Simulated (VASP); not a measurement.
Mg2ZnO3: single point with LDA

Crystal: Mg2ZnO3.

```xyz
6
Lattice="3.0330 0.0000 0.0000 -1.5165 2.6267 0.0000 0.0000 0.0000 7.4033" Properties=species:S:1:pos:R:3 pbc="T T T"
Mg    0.0000    1.7511    4.9291
Mg    1.5165    0.8756    2.4742
Zn    0.0000    0.0000    0.0000
O     0.0000    1.7511    1.2780
O     1.5165    0.8756    6.1254
O     0.0000    0.0000    3.7017
```

```yaml
Program: VASP 6.6.1
Task: single point
Functional: LDA
Potentials_or_basis: VASP PAW LDA potentials, release 64 (Mg_sv, Zn, O)
Cutoff: 840 eV
k_mesh: 8 × 8 × 3
Occupations: gaussian, width 0.01 eV
Spin: no spin polarisation
Dipole_correction: no
Further_INCAR_settings: ALGO = Normal; EDIFF = 1e-06; NBANDS = 34
```

```
Pressure               : -11.2 GPa
Largest force          : 0.210 eV/Å
Band gap on the k mesh : 2.85 eV (least direct gap 2.93 eV)
```

Forces in eV/Å, atoms in the order of the input:
```
Mg   0.000  0.000  0.014
Mg   0.000  0.000 -0.014
Zn   0.000  0.000  0.000
O    0.000  0.000 -0.210
O    0.000  0.000  0.210
O    0.000  0.000  0.000
```

Stress tensor (GPa, compression positive):
```
-11.17   0.00   0.00
  0.00 -11.17   0.00
  0.00   0.00 -11.35
```

Levels at points of the mesh, in eV from the valence-band top:
```csv
k point,band 23,band 24,band 25,band 26,band 27,band 28
"(0.00, 0.00, 0.00)",-0.41,-0.07,-0.07,2.85,6.24,6.51
"(0.50, 0.00, 0.00)",-1.13,-0.73,-0.36,6.25,7.33,8.45
```

It took 83 s on 1 thread of AMD EPYC 7R13 Processor (Zen 3) (shared host), peak memory 0.22 GiB.

Caveat: the cell stands under tension. A k mesh can miss the band edges.
